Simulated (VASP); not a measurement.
## YN: single point with PBE

Crystal: YN.

```xyz
2
Lattice="0.0000 2.4500 2.4500 2.4500 0.0000 2.4500 2.4500 2.4500 0.0000" Properties=species:S:1:pos:R:3 pbc="T T T"
Y     0.0373   -0.0098    0.0920
N     2.4814    2.4806    2.4339
```

| Property | Result |
| --- | --- |
| Program | VASP 6.6.1 |
| Task | single point |
| Functional | PBE |
| Potentials or basis | VASP PAW PBE potentials, release 64 (Y_sv, N) |
| Cutoff | 600 eV |
| k mesh | 1 × 1 × 1 |
| Occupations | fermi-dirac, width 0.1 eV |
| Spin | collinear spin, ferromagnetic start |
| Starting moments | [1.0, 0.0] μB |
| Dipole correction | no |
| Further INCAR settings | ALGO = Normal; EDIFF = 1e-06; NBANDS = 19 |

- Pressure: 54.9 GPa
- Largest force: 15.795 eV/Å
- Band gap on the k mesh: 0.74 eV
- Net moment: 0.00 μB per cell
- Valence electrons inside the program's atomic spheres: Y 9.57; N 3.90

Forces on the atoms (eV/Å):
```
Y     0.884  -5.826  14.655
N    -0.884   5.826 -14.655
```

Stress tensor (GPa, compression positive):
```
 52.26  -0.55   1.70
 -0.55  53.15 -11.63
  1.70 -11.63  59.21
```

Levels at points of the mesh, in eV from the valence-band top:
Spin up:
| k point | band 6 | band 7 | band 8 | band 9 | band 10 | band 11 |
| --- | --- | --- | --- | --- | --- | --- |
| (0.00, 0.00, 0.00) | -0.29 | -0.25 | 0.00 | 0.74 | 0.99 | 1.02 |
Spin down:
| k point | band 5 | band 6 | band 7 | band 8 | band 9 | band 10 | band 11 | band 12 |
| --- | --- | --- | --- | --- | --- | --- | --- | --- |
| (0.00, 0.00, 0.00) | -13.18 | -0.29 | -0.25 | 0.00 | 0.74 | 0.99 | 1.02 | 2.70 |

It used 72 s of CPU time on 1 thread of AMD EPYC 7R13 Processor (Zen 3) (shared host).

Caveat: the k points lie up to 2.22 Å⁻¹ apart; forces of over 1 eV/Å act on the atoms, so gaps and moduli don't describe the material at rest. A hybrid or GW would open this gap; PBE tends to underestimate it.
